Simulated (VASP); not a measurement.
Here is a VASP 6.6.1 calculation.

INCAR

```
SYSTEM = ZrC
  PREC = Accurate
  ENCUT = 520
  EDIFF = 1E-7
  ISMEAR = 0
  SIGMA = 0.1
  LREAL = .False.
  LASPH = .True.
  NELM = 80
  ALGO = Normal
  ISIF = 2
  LWAVE = .False.
  LCHARG = .False.
  GGA = PE
  NBANDS = 42
```

File KPOINTS:

```
regular mesh
0
Gamma
  6 6 2
  0 0 0
```

The input POSCAR:

```
ZrC
1.0
    3.3127747240      0.0000000028      0.0000000000
   -1.6563873644      2.8689470666      0.0000000000
    0.0000000000      0.0000000000     11.3734166777
Zr C
4 4
Direct
    0.6666666667      0.3333333333      0.8811050424
    0.3333333333      0.6666666667      0.1188949576
    0.3333333333      0.6666666667      0.3811050424
    0.6666666667      0.3333333333      0.6188949576
    0.0000000000      0.0000000000      0.0000000000
    0.0000000000      0.0000000000      0.5000000000
    0.6666666667      0.3333333333      0.2500000000
    0.3333333333      0.6666666667      0.7500000000
```

Potentials or basis: VASP PAW PBE potentials, release 64 (Zr_sv, C).

The run is started by

```console
$ cat potpaw_PBE.64/Zr_sv/POTCAR potpaw_PBE.64/C/POTCAR > POTCAR
$ mpirun -np 1 vasp_std > vasp.out
```

**Question.** Predict the band gap on the k mesh.

**Answer.** Zero (bands 32 and 33 overlap by 1.47 eV).

**Question.** Estimate the largest force.

**Answer.** 0.032 eV/Å.

**Question.** What does it give for the pressure?

**Answer.** -0.1 GPa.

Stress tensor (GPa, compression positive):
```
-0.10  0.00  0.00
 0.00 -0.10  0.00
 0.00  0.00 -0.02
```

Caveat: the k points lie up to 0.37 Å⁻¹ apart, too coarse for converged energies and pressures of a metal.

Run time: the PBE single point behind this (8 atoms in its input) took 94 s on one MPI rank of Intel Xeon Platinum 8488C (Sapphire Rapids). The host was shared with other jobs.
